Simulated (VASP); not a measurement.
Wanted: the native input for a VASP 6.6.1 run.

* Task: single point
* Functional: r2SCAN
* Potentials or basis: VASP PAW PBE potentials, release 64 (Cu, I)
* Cutoff: 520 eV
* k mesh: 8 × 8 × 8
* Occupations: fermi-dirac, width 0.02 eV
* Spin: no spin polarisation
* Dipole correction: no
* Further INCAR settings: ALGO = Normal; EDIFF = 1e-06; NBANDS = 16

Crystal: CuI.

```
Cu I
1.0
     0.00000    2.99049    2.99049
     2.99049    0.00000    2.99049
     2.99049    2.99049    0.00000
Cu I
1 1
Direct
  0.25000 0.25000 0.25000
  0.00000 0.00000 0.00000
```

The input as run:

POSCAR

```
CuI
1.0
    0.0000000000      2.9904904100      2.9904904100
    2.9904904100      0.0000000000      2.9904904100
    2.9904904100      2.9904904100      0.0000000000
Cu I
1 1
Direct
    0.2500000000      0.2500000000      0.2500000000
    0.0000000000      0.0000000000      0.0000000000
```

INCAR.step1

```
SYSTEM = CuI
  PREC = Accurate
  ENCUT = 520
  ISMEAR = -1
  SIGMA = 0.02
  LREAL = .FALSE.
  LASPH = .TRUE.
  NELM = 80
  NBANDS = 16
  GGA = PE
  ALGO = Normal
  EDIFF = 1E-4
  LWAVE = .TRUE.
  LCHARG = .FALSE.
```

INCAR.step2

```
SYSTEM = CuI
  PREC = Accurate
  ENCUT = 520
  EDIFF = 1E-6
  ISMEAR = -1
  SIGMA = 0.02
  LREAL = .FALSE.
  LASPH = .TRUE.
  NELM = 80
  ALGO = Normal
  ISIF = 2
  LWAVE = .FALSE.
  LCHARG = .FALSE.
  METAGGA = R2SCAN
  LMIXTAU = .TRUE.
  NBANDS = 16
  ISTART = 1
```

KPOINTS

```
regular mesh
0
G
  8 8 8
  0 0 0
```

Potentials or basis: VASP PAW PBE potentials, release 64 (Cu, I).

Launch:

```console
$ cat potpaw_PBE.64/Cu/POTCAR potpaw_PBE.64/I/POTCAR > POTCAR
$ cp INCAR.step1 INCAR
$ mpirun -np 1 vasp_std > vasp.out
$ cp INCAR.step2 INCAR
$ mpirun -np 1 vasp_std > vasp.out
```

Results of the run:

```yaml
Pressure: 0.9 GPa
Band_gap_on_the_k_mesh: 1.74 eV
```

Caveat: the PAW data sets were made with another functional, which shifts forces and pressure a little; spin-orbit coupling is left out, which moves the levels of the heavy elements.

It took 54 s on 1 thread of Intel Xeon 8481C, with other jobs on the host, peak memory 0.2 GiB.
